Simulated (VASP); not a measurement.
Runs of VASP 6.6.1 on Rb3LuTe4. The structure is that of space group Pm-3m (No. 221), or close to it. The cells are those of the table. The cell was generated, and may not be a known phase.

```csv
task,cell,k mesh,cutoff (eV),gap on the mesh (eV),pressure (GPa)
relaxation of cell and atoms,"relaxed from a = 6.514 Å, 8 atoms",4 × 4 × 4,600,none,0.0
single point,"a = 6.514 Å, 8 atoms",4 × 4 × 4,520,none,(a)
single point,"a = 6.874 Å, 8 atoms",6 × 6 × 6,520,none,0.0
single point,"a = 6.831 Å, 8 atoms",4 × 4 × 4,520,none,0.4
```

Alike in all rows: level PBE; potentials or basis VASP PAW PBE potentials, release 64 (Rb_sv, Lu, Te); no spin polarisation; smearing gaussian 0.1 eV.

Q: Estimate the missing entries.

A: (a) 5.0.

Caveats: spin-orbit coupling is left out, which moves the levels of the heavy elements; the cell stands under pressure (at least some runs).

A k mesh can miss the band edges, and the runs leave out spin-orbit coupling on Lu, Rb, Te.

A gap of «none» marks levels without a gap at the run's occupations.

Wall time of the runs with 8 atoms in the input: PBE single point (3 runs), 3.3 to 9.7 min each; PBE cell relaxation, 17 min. They ran on one MPI rank of Intel Xeon Platinum 8259CL (Skylake/Cascade Lake). The times give a sense of scale, and aren't a controlled comparison. The hosts were shared with other jobs, which can slow a run.
